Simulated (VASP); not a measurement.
# SbSe5 (P4/mmm) in VASP: a series of runs

SbSe5 is run at these levels: PBE; tasks: single point.

Program: VASP 6.6.1. These are calculated values, not measurements. Logs are shortened: lines on timing, memory, paths and dates and some standing lists are left out, and cuts for length are marked.

## Step 1: The cell of the first run

It takes space group P4/mmm (No. 123, tetragonal). The conventional cell has a = 6.837 Å, b = 6.837 Å, c = 5.288 Å, α = 90.00°, β = 90.00°, γ = 90.00°. Sb (site symmetry 4/mmm) has 2 Se at 2.64 Å within 3.5 Å. Within 3.3 Å of Se (site symmetry m2m) lie 3 Se at 2.46 to 3.09 Å. Within 3.5 Å of Se (site symmetry 4/mmm) lie 2 Sb at 2.64 Å and 4 Se at 3.09 Å.

The cell was generated, and may not be a known phase.

## Step 2: Single point, PBE

INCAR

```
SYSTEM = SbSe5
ALGO     = Normal         ! electronic algorithm
EDIFF    = 1E-6           ! SCF threshold, eV
ENCUT    = 500            ! plane-wave cutoff, eV
GGA      = PE             ! functional
GGA_COMPAT= .FALSE.      
ISIF     = 2              ! what is computed and relaxed
ISMEAR   = 0              ! smearing method
LASPH    = .TRUE.         ! aspherical terms in the spheres
LCHARG   = .TRUE.         ! write CHGCAR
LELF     = .TRUE.         ! ELF
LREAL    = .FALSE.        ! projectors in reciprocal space
LVHAR    = .TRUE.       
LWAVE    = .FALSE.        ! write WAVECAR
NBANDS   = 26             ! bands
NELM     = 120            ! most SCF steps
PREC     = Accurate       ! precision mode
SIGMA    = 0.2            ! smearing width, eV
```

KPOINTS

```
k-points
0
G
  3 3 3
  0 0 0
```

POSCAR

```
SbSe5
1.0
    6.8365047256      0.0000000000      0.0000000000
    0.0000000000      6.8365047256      0.0000000000
    0.0000000000      0.0000000000      5.2882246866
Sb Se
1 5
Direct
    0.0000000000      0.0000000000      0.5000000000
    0.6802195811      0.6802195811      0.0000000000
    0.3197804189      0.3197804189      0.0000000000
    0.3197804189      0.6802195811      0.0000000000
    0.6802195811      0.3197804189      0.0000000000
    0.0000000000      0.0000000000      0.0000000000
```

Potentials or basis: VASP PAW PBE potentials, release 64 (Sb, Se).

Command:

```bash
cat potpaw_PBE.64/Sb/POTCAR potpaw_PBE.64/Se/POTCAR > POTCAR
mpirun -np 1 vasp_std > vasp.out
```

OUTCAR:

```text
SYSTEM = SbSe5
   EDIFF = 1E-6
   ENCUT = 500
   GGA = PE
   ISIF = 2
   ISMEAR = 0
   LASPH = .TRUE.
   LREAL = .FALSE.
   NELM = 120
   PREC = Accurate

 ion  position               nearest neighbor table
   1  0.000  0.000  0.500-   6 2.64   6 2.64
   2  0.680  0.680  0.000-   4 2.46   5 2.46
   3  0.320  0.320  0.000-   4 2.46   5 2.46
   4  0.320  0.680  0.000-   2 2.46   3 2.46
   5  0.680  0.320  0.000-   2 2.46   3 2.46
   6  0.000  0.000  0.000-   1 2.64   1 2.64

  LATTYP: Found a simple tetragonal cell.
 ALAT       =     6.8365047256
 C/A-ratio  =     0.7735275406

  Lattice vectors:

 A1 = (   6.8365047256,   0.0000000000,   0.0000000000)
 A2 = (   0.0000000000,   6.8365047256,   0.0000000000)
 A3 = (   0.0000000000,   0.0000000000,   5.2882246866)

Analysis of symmetry for initial positions (statically):
=====================================================================
 Subroutine PRICEL returns:
 Original cell was already a primitive cell.

 Routine SETGRP: Setting up the symmetry group for a
 simple tetragonal supercell.

 Subroutine GETGRP returns: Found 16 space group operations
 (whereof 16 operations were pure point group operations)
 out of a pool of 16 trial point group operations.

The static configuration has the point symmetry D_4h.

Analysis of symmetry for dynamics (positions and initial velocities):
=====================================================================
 Subroutine PRICEL returns:
 Original cell was already a primitive cell.

 Routine SETGRP: Setting up the symmetry group for a
 simple tetragonal supercell.

 Subroutine GETGRP returns: Found 16 space group operations
 (whereof 16 operations were pure point group operations)
 out of a pool of 16 trial point group operations.

The dynamic configuration has the point symmetry D_4h.

 Subroutine INISYM returns: Found 16 space group operations
 (whereof 16 operations are pure point group operations),
 and found     1 'primitive' translations

----------------------------------------------------------------------------------------

                                     Primitive cell

  volume of cell :     247.1600

  direct lattice vectors                    reciprocal lattice vectors
     6.836504726  0.000000000  0.000000000     0.146273577  0.000000000  0.000000000
[... 76 lines left out ...]
   LREAL  =      F    real-space projection
   EDIFFG = 0.1E-04   stopping-criterion for IOM
   NSW    =      0    number of steps for IOM
   IBRION =     -1    ionic relax: 0-MD 1-quasi-New 2-CG
   NFREE  =      0    steps in history (QN), initial steepest desc. (CG)
   ISIF   =      2    stress and relaxation
   ISYM   =      2    0-nonsym 1-usesym 2-fastsym
   POTIM  = 0.5000    time-step for ionic-motion
   TEBEG  =    0.0;   TEEND  =   0.0 temperature during run
   PSTRESS=    0.0 pullay stress
   NELECT =      35.0000    total number of electrons
   NUPDOWN=      -1.0000    fix difference up-down
   EMIN   =  10.00;   EMAX   =-10.00  energy-range for DOS
   EFERMI =   0.00;   METHOD = LEGACY
   ISMEAR =     0;   SIGMA  =   0.20  broadening in eV -4-tet -1-fermi 0-gaus
   EFERMI_NEDOS =   21; number of points for ismear=-14 and -15
   IALGO  =     38    algorithm
   IMIX   =      4    mixing-type and parameters
     AMIX     =   0.40;   BMIX     =  1.00
     AMIX_MAG =   1.60;   BMIX_MAG =  1.00
  volume/ion in A,a.u.               =      41.19       277.99
  Fermi-wavevector in a.u.,A,eV,Ry     =   0.853306  1.612515  9.906826  0.728131
  Thomas-Fermi vector in A             =   1.969728
   LORBIT       =      0    0 simple, 1 ext, 2 COOP (PROOUT), +10 PAW based schemes
   GGA     = PE    functional components
   LHFCALC =     F    Hartree Fock is set to
   AEXX    =    0.0000 exact exchange contribution
   IVDW    =     0    specifies the selected vdW correction
   LEPSILON=     F    determine dielectric tensor
   LRPA    =     F    only Hartree local field effects (RPA)
 non-spin polarized calculation
 Gauss-broadening in eV      SIGMA  =   0.20
  energy-cutoff  :      500.00
  volume of cell :      247.16
 maximum number of plane-waves:      6295
 NGX is ok and might be reduce to    50

 number of electron      35.0000007 magnetization

 Free energy of the ion-electron system (eV)
  ---------------------------------------------------
  ext. energy  EPLUGINS =         0.00000000
  ---------------------------------------------------
  free energy    TOTEN  =       -19.11353501 eV

  energy without entropy =      -18.97540832  energy(sigma->0) =      -19.04447167

 E-fermi :   0.9596     XC(G=0):  -7.0286

 val. band max:        0.9074819411   @ k =   0.3333   0.3333   0.0000
 cond. band min:       0.9623922773   @ k =   0.0000   0.0000   0.0000
 fundamental gap:      0.0549103362
 Fermi energy:         0.9596050727

 k-point     1 :       0.0000    0.0000    0.0000
  band No.  band energies     occupation
      1     -14.5992      2.00000
      2     -12.4906      2.00000
      3     -12.3264      2.00000
      4     -12.3264      2.00000
      5      -9.9469      2.00000
      6      -6.6134      2.00000
[... 163 lines left out ...]
     25       6.6065      0.00000
     26       6.6776      0.00000

------------------------ aborting loop because EDIFF is reached ----------------------------------------

  FORCE on cell =-STRESS in cart. coord.  units (eV):
  Direction    XX          YY          ZZ          XY          YZ          ZX
  --------------------------------------------------------------------------------------
  -------------------------------------------------------------------------------------
  Total        0.1734704      0.1734704      0.8445124      0.0000000      0.0000000      0.0000000
  in kB        1.1244957      1.1244957      5.4744248      0.0000000      0.0000000      0.0000000
  external PRESSURE =       2.5744721 kB  Pullay stress =       0.0000000 kB

 VOLUME and BASIS-vectors are now :
 -----------------------------------------------------------------------------
  energy-cutoff  :      500.00
  volume of cell :      247.16
      direct lattice vectors                 reciprocal lattice vectors
     6.836504726  0.000000000  0.000000000     0.146273577  0.000000000  0.000000000
     0.000000000  6.836504726  0.000000000     0.000000000  0.146273577  0.000000000
     0.000000000  0.000000000  5.288224687     0.000000000  0.000000000  0.189099378

 POSITION                                       TOTAL-FORCE (eV/Angst)
 -----------------------------------------------------------------------------------
      0.00000      0.00000      2.64411         0.000000      0.000000      0.000000
      4.65032      4.65032      0.00000        -0.047823     -0.047823      0.000000
      2.18618      2.18618      0.00000         0.047823      0.047823      0.000000
      2.18618      4.65032      0.00000         0.047823     -0.047823      0.000000
      4.65032      2.18618      0.00000        -0.047823      0.047823     -0.000000
      0.00000      0.00000      0.00000         0.000000      0.000000      0.000000
 -----------------------------------------------------------------------------------
    total drift:                               -0.000000      0.000000     -0.000000

  FREE ENERGIE OF THE ION-ELECTRON SYSTEM (eV)
  ---------------------------------------------------
  free  energy   TOTEN  =       -19.1135350136 eV

  energy  without entropy=      -18.9754083165  energy(sigma->0) =      -19.04447167
```

stdout:

```text
POSCAR found type information on POSCAR SbSe
 POSCAR found :  2 types and       6 ions
 scaLAPACK will be used
 LDA part: xc-table for (Slater+PW92), standard interpolation
 POSCAR, INCAR and KPOINTS ok, starting setup
 FFT: planning ... GRIDC
 FFT: planning ... GRID_SOFT
 FFT: planning ... GRID
 WAVECAR not read
 entering main loop
```

Wall time 44 s (1 thread of Intel Xeon 8481C, shared host); peak memory 0.3 GiB.

Results:

| Quantity | Value |
| --- | --- |
| Free energy | -19.1135 eV |
| Pressure | 0.3 GPa |
| Largest force | 0.068 eV/Å |
| Band gap on the k mesh | zero (an odd number of electrons rules out a gap without spin polarisation) |

Forces in eV/Å, atoms in the order of the input:
```
Sb   0.000  0.000  0.000
Se  -0.048 -0.048  0.000
Se   0.048  0.048  0.000
Se   0.048 -0.048  0.000
Se  -0.048  0.048  0.000
Se   0.000  0.000  0.000
```

Caveat: the k points lie up to 0.40 Å⁻¹ apart, too coarse for converged energies and pressures of a metal; spin-orbit coupling is left out, which moves the levels of the heavy elements; an odd number of electrons without spin polarisation forces a metal; a magnetic or distorted state may lie lower.

(Continued in part 2 of 2.)

The gap in the log of VASP goes by the Fermi energy; the results here count the filled bands.